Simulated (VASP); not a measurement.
The system is Cd2TeO.

```
Cd Te O
1.0
     4.52890    0.00000    0.00000
     0.00000    4.52890    0.00000
     0.00000    0.00000    4.72059
Cd Te O
2 1 1
Direct
  0.50000 0.00000 0.50000
  0.00000 0.50000 0.50000
  0.50000 0.50000 0.00000
  0.00000 0.00000 0.50000
```

The cell was generated, and may not be a known phase.

- Program: VASP 6.6.1
- Task: relaxation of cell and atoms
- Functional: PBE
- Potentials or basis: VASP PAW PBE potentials, release 64 (Cd, Te, O)
- Cutoff: 600 eV
- k mesh: 3 × 3 × 3
- Occupations: gaussian, width 0.15 eV
- Spin: no spin polarisation

At the start: pressure -2.0 GPa; volume 24.21 Å³/atom.

Question: Where does the relaxation end?

Answer: Over 4 steps the energy falls by 25.0 meV/atom and the volume is 22.87 Å³/atom (-5.5 %); space group P4/mmm (No. 123, to 0.1 Å) before and after.

Step by step:
```
step  energy change (eV)  largest force (eV/Å)  pressure (GPa)  volume (Å³)
   1              0.0000                0.0000           -2.05        96.82
   2             -0.0715                0.0000           -0.03        92.52
   3             -0.0812                0.0000            1.06        90.64
   4             -0.0998                0.0000           -0.16        91.48
```

Final structure:
```
Cd Te O
1.0
     4.55413    0.00000    0.00000
     0.00000    4.55413    0.00000
     0.00000    0.00000    4.41088
Cd Te O
2 1 1
Cartesian
  2.2771 0.0000 2.2054
  4.5541 2.2771 2.2054
  2.2771 2.2771 4.4109
  0.0000 0.0000 2.2054
```

Caveat: the k points lie up to 0.47 Å⁻¹ apart in the final cell.

Time and hardware: the PBE cell relaxation behind this (4 atoms in its input) needed 50 s on one MPI rank of Intel Xeon (Emerald Rapids). The command was `mpirun -np 1 vasp_std > vasp.out`. The host was shared, so the time is rough.
